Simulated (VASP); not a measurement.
# Zn (Pm-3m) in VASP: single point with PBEsol

Aim: the single point of Zn with PBEsol.

Everything below comes from runs of VASP 6.6.1. Logs are shortened: lines on timing, memory, paths and dates and some standing lists are left out, and cuts for length are marked.

## (1) The cell of the first run

Symmetry: Pm-3m, No. 221, cubic system. Conventional cell: a = 3.969 Å, b = 3.969 Å, c = 3.969 Å, α = 90.00°, β = 90.00°, γ = 90.00°. Zn (site symmetry m-3m) has 6 Zn at 3.97 Å within 5.2 Å.

## (2) Single point, PBEsol

Input file INCAR:

```
PREC = Accurate
ENCUT = 500
EDIFF = 1E-6
ISMEAR = 1
SIGMA = 0.1
LREAL = False
LASPH = True
NELM = 120
ALGO = Normal
ISIF = 2
LWAVE = False
LCHARG = False
GGA = PS
NBANDS = 12
GGA_COMPAT = False
```

Input file KPOINTS:

```
regular mesh
0
Gamma
  6 6 6
```

Input file POSCAR:

```
Zn
1.0
    3.9687718300      0.0000000000      0.0000000000
    0.0000000000      3.9687718300      0.0000000000
    0.0000000000      0.0000000000      3.9687718300
Zn
1
Direct
    0.0000000000      0.0000000000      0.0000000000
```

Potentials or basis: VASP PAW PBE potentials, release 64 (Zn).

Run with:

```console
$ cat potpaw_PBE.64/Zn/POTCAR > POTCAR
$ mpirun -np 1 vasp_std > vasp.out
```

OUTCAR:

```text
PREC = Accurate
   ENCUT = 500
   EDIFF = 1E-6
   ISMEAR = 1
   LREAL = False
   LASPH = True
   NELM = 120
   ISIF = 2
   GGA = PS

 ion  position               nearest neighbor table
   1  0.000  0.000  0.000-

  LATTYP: Found a simple cubic cell.
 ALAT       =     3.9687718300

  Lattice vectors:

 A1 = (   3.9687718300,   0.0000000000,   0.0000000000)
 A2 = (   0.0000000000,   3.9687718300,   0.0000000000)
 A3 = (   0.0000000000,   0.0000000000,   3.9687718300)

Analysis of symmetry for initial positions (statically):
=====================================================================
 Subroutine PRICEL returns:
 Original cell was already a primitive cell.

 Routine SETGRP: Setting up the symmetry group for a
 simple cubic supercell.

 Subroutine GETGRP returns: Found 48 space group operations
 (whereof 48 operations were pure point group operations)
 out of a pool of 48 trial point group operations.

The static configuration has the point symmetry O_h .

Analysis of symmetry for dynamics (positions and initial velocities):
=====================================================================
 Subroutine PRICEL returns:
 Original cell was already a primitive cell.

 Routine SETGRP: Setting up the symmetry group for a
 simple cubic supercell.

 Subroutine GETGRP returns: Found 48 space group operations
 (whereof 48 operations were pure point group operations)
 out of a pool of 48 trial point group operations.

The dynamic configuration has the point symmetry O_h .

 Subroutine INISYM returns: Found 48 space group operations
 (whereof 48 operations are pure point group operations),
 and found     1 'primitive' translations

----------------------------------------------------------------------------------------

                                     Primitive cell

  volume of cell :      62.5127

  direct lattice vectors                    reciprocal lattice vectors
     3.968771830  0.000000000  0.000000000     0.251967118  0.000000000  0.000000000
     0.000000000  3.968771830  0.000000000     0.000000000  0.251967118  0.000000000
     0.000000000  0.000000000  3.968771830     0.000000000  0.000000000  0.251967118

  length of vectors
     3.968771830  3.968771830  3.968771830     0.251967118  0.251967118  0.251967118

  position of ions in fractional coordinates (direct lattice)
     0.000000000  0.000000000  0.000000000

  ion indices of the primitive-cell ions
   primitive index   ion index
                 1           1

----------------------------------------------------------------------------------------

 KPOINTS: regular mesh

Automatic generation of k-mesh.
 Grid dimensions read from file:
 generate k-points for:    6    6    6

 Generating k-lattice:

  Cartesian coordinates                     Fractional coordinates (reciprocal lattice)
     0.041994520  0.000000000  0.000000000     0.166666667  0.000000000  0.000000000
     0.000000000  0.041994520  0.000000000     0.000000000  0.166666667  0.000000000
     0.000000000  0.000000000  0.041994520     0.000000000  0.000000000  0.166666667

  Length of vectors
     0.041994520  0.041994520  0.041994520

  Shift w.r.t. Gamma in fractional coordinates (k-lattice)
     0.000000000  0.000000000  0.000000000

 Subroutine IBZKPT returns following result:
 ===========================================

 Found     20 irreducible k-points:

 Following reciprocal coordinates:
            Coordinates               Weight
  0.000000  0.000000  0.000000      1.000000
  0.166667  0.000000  0.000000      6.000000
  0.333333  0.000000  0.000000      6.000000
  0.500000  0.000000  0.000000      3.000000
  0.166667  0.166667  0.000000     12.000000
  0.333333  0.166667  0.000000     24.000000
[... 12 lines left out ...]
  0.500000  0.500000  0.333333      6.000000
  0.500000  0.500000  0.500000      1.000000
   k-points           NKPTS =     20   k-points in BZ     NKDIM =     20   number of bands    NBANDS=     12
   number of dos      NEDOS =    301   number of ions     NIONS =      1
   total plane-waves  NPLWV =  27000
   dimension x,y,z NGX =    30 NGY =   30 NGZ =   30
   dimension x,y,z NGXF=    60 NGYF=   60 NGZF=   60
   ions per type =               1
   NGX,Y,Z   is equivalent  to a cutoff of  12.57, 12.57, 12.57 a.u.
   NGXF,Y,Z  is equivalent  to a cutoff of  25.13, 25.13, 25.13 a.u.
 SYSTEM =  unknown system
   PREC   = accura    normal or accurate (medium, high low for compatibility)
   ISTART =      0    job   : 0-new  1-cont  2-samecut
   ICHARG =      2    charge: 1-file 2-atom 10-const
   ISPIN  =      1    spin polarized calculation?
   LNONCOLLINEAR =      F non collinear calculations
   LSORBIT =      F    spin-orbit coupling
   LASPH  =      T    aspherical Exc in radial PAW
   ENCUT  =  500.0 eV  36.75 Ry    6.06 a.u.   7.24  7.24  7.24*2*pi/ulx,y,z
   NELM   =    120;   NELMIN=  2; NELMDL= -5     # of ELM steps
   EDIFF  = 0.1E-05   stopping-criterion for ELM
   LREAL  =      F    real-space projection
   EDIFFG = 0.1E-04   stopping-criterion for IOM
   NSW    =      0    number of steps for IOM
   IBRION =     -1    ionic relax: 0-MD 1-quasi-New 2-CG
   NFREE  =      0    steps in history (QN), initial steepest desc. (CG)
   ISIF   =      2    stress and relaxation
   ISYM   =      2    0-nonsym 1-usesym 2-fastsym
   POTIM  = 0.5000    time-step for ionic-motion
   TEBEG  =    0.0;   TEEND  =   0.0 temperature during run
   PSTRESS=    0.0 pullay stress
   NELECT =      12.0000    total number of electrons
   NUPDOWN=      -1.0000    fix difference up-down
   EMIN   =  10.00;   EMAX   =-10.00  energy-range for DOS
   EFERMI =   0.00;   METHOD = LEGACY
   ISMEAR =     1;   SIGMA  =   0.10  broadening in eV -4-tet -1-fermi 0-gaus
   EFERMI_NEDOS =   21; number of points for ismear=-14 and -15
   IALGO  =     38    algorithm
   IMIX   =      4    mixing-type and parameters
     AMIX     =   0.40;   BMIX     =  1.00
     AMIX_MAG =   1.60;   BMIX_MAG =  1.00
  volume/ion in A,a.u.               =      62.51       421.86
  Fermi-wavevector in a.u.,A,eV,Ry     =   0.944378  1.784615 12.134349  0.891849
  Thomas-Fermi vector in A             =   2.072177
   LORBIT       =      0    0 simple, 1 ext, 2 COOP (PROOUT), +10 PAW based schemes
   GGA     = PS    functional components
   LHFCALC =     F    Hartree Fock is set to
   AEXX    =    0.0000 exact exchange contribution
   IVDW    =     0    specifies the selected vdW correction
   LEPSILON=     F    determine dielectric tensor
   LRPA    =     F    only Hartree local field effects (RPA)
 non-spin polarized calculation
 Methfessel and Paxton  Order N= 1 SIGMA  =   0.10
  energy-cutoff  :      500.00
  volume of cell :       62.51
 maximum number of plane-waves:      1622
 NGX is ok and might be reduce to    30
   NGX = 15   NGY = 15   NGZ = 15

 number of electron      12.0000029 magnetization

 Free energy of the ion-electron system (eV)
  ---------------------------------------------------
  ext. energy  EPLUGINS =         0.00000000
  ---------------------------------------------------
  free energy    TOTEN  =        -0.16461311 eV

  energy without entropy =       -0.16463996  energy(sigma->0) =       -0.16462206

 E-fermi :  -2.4295     XC(G=0):  -5.6076

 val. band max:       -2.5136644984   @ k =   0.5000   0.5000   0.5000
 cond. band min:      -1.6631137206   @ k =   0.5000   0.0000   0.0000
 fundamental gap:      0.8505507778
 Fermi energy:        -2.4294762754

 k-point     1 :       0.0000    0.0000    0.0000
  band No.  band energies     occupation
      1      -8.5652      2.00000
      2      -8.5652      2.00000
      3      -8.4865      2.00000
      4      -8.4865      2.00000
      5      -8.4865      2.00000
      6      -6.0045      2.00000
      7       3.3079      0.00000
      8       3.3079      0.00000
      9       3.3079      0.00000
     10       4.8273      0.00000
     11       6.0423      0.00000
     12       6.0423      0.00000

 k-point     2 :       0.1667    0.0000    0.0000
  band No.  band energies     occupation
      1      -8.5639      2.00000
      2      -8.5501      2.00000
      3      -8.4920      2.00000
      4      -8.4920      2.00000
      5      -8.4860      2.00000
      6      -5.7903      2.00000
      7       1.3847      0.00000
      8       3.5008      0.00000
      9       3.5008      0.00000
     10       5.3972      0.00000
     11       6.2755      0.00000
     12       8.0712      0.00000

 k-point     3 :       0.3333    0.0000    0.0000
  band No.  band energies     occupation
      1      -8.5613      2.00000
      2      -8.5217      2.00000
      3      -8.5030      2.00000
      4      -8.5030      2.00000
      5      -8.4851      2.00000
      6      -5.2190      2.00000
      7      -0.7014     -0.00000
      8       3.9707      0.00000
      9       3.9707      0.00000
     10       6.1532      0.00000
     11       6.9411      0.00000
     12       9.0530      0.00000
[... 226 lines left out ...]
 k-point    19 :       0.5000    0.5000    0.3333
  band No.  band energies     occupation
      1      -8.5380      2.00000
      2      -8.5289      2.00000
      3      -8.5289      2.00000
      4      -8.4772      2.00000
      5      -8.4592      2.00000
      6      -2.9066      2.00000
      7       0.3771      0.00000
      8       0.3771      0.00000
      9       1.6706      0.00000
     10       3.6756      0.00000
     11       5.3636      0.00000
     12       5.3636      0.00000

 k-point    20 :       0.5000    0.5000    0.5000
  band No.  band energies     occupation
      1      -8.5366      2.00000
      2      -8.5366      2.00000
      3      -8.5366      2.00000
      4      -8.4588      2.00000
      5      -8.4588      2.00000
      6      -2.5137      2.00000
      7       0.7611      0.00000
      8       0.7611      0.00000
      9       0.7611      0.00000
     10       4.4691      0.00000
     11       4.4691      0.00000
     12       4.4691      0.00000

------------------------ aborting loop because EDIFF is reached ----------------------------------------

  FORCE on cell =-STRESS in cart. coord.  units (eV):
  Direction    XX          YY          ZZ          XY          YZ          ZX
  --------------------------------------------------------------------------------------
  -------------------------------------------------------------------------------------
  Total       -0.3074296     -0.3074296     -0.3074296      0.0000000     -0.0000000      0.0000000
  in kB       -7.8793053     -7.8793053     -7.8793053      0.0000000     -0.0000000      0.0000000
  external PRESSURE =      -7.8793053 kB  Pullay stress =       0.0000000 kB

 VOLUME and BASIS-vectors are now :
 -----------------------------------------------------------------------------
  energy-cutoff  :      500.00
  volume of cell :       62.51
      direct lattice vectors                 reciprocal lattice vectors
     3.968771830  0.000000000  0.000000000     0.251967118  0.000000000  0.000000000
     0.000000000  3.968771830  0.000000000     0.000000000  0.251967118  0.000000000
     0.000000000  0.000000000  3.968771830     0.000000000  0.000000000  0.251967118

 POSITION                                       TOTAL-FORCE (eV/Angst)
 -----------------------------------------------------------------------------------
      0.00000      0.00000      0.00000         0.000000      0.000000      0.000000
 -----------------------------------------------------------------------------------
    total drift:                                0.000000      0.000000     -0.000000

  FREE ENERGIE OF THE ION-ELECTRON SYSTEM (eV)
  ---------------------------------------------------
  free  energy   TOTEN  =        -0.1646131140 eV

  energy  without entropy=       -0.1646399562  energy(sigma->0) =       -0.16462206
```

Run time: 9.5 s. Hardware: 1 thread of Intel Xeon Platinum 8259CL at 2.50GHz (Skylake/Cascade Lake), shared host; peak memory 0.16 GiB.

Results:

```
Free energy            : -0.1646 eV
Pressure               : -0.8 GPa
Band gap on the k mesh : 0.85 eV, indirect (least direct gap 3.12 eV)
```

Caveat: the PAW data sets were made with another functional, which shifts forces and pressure a little. A k mesh can miss the band edges.
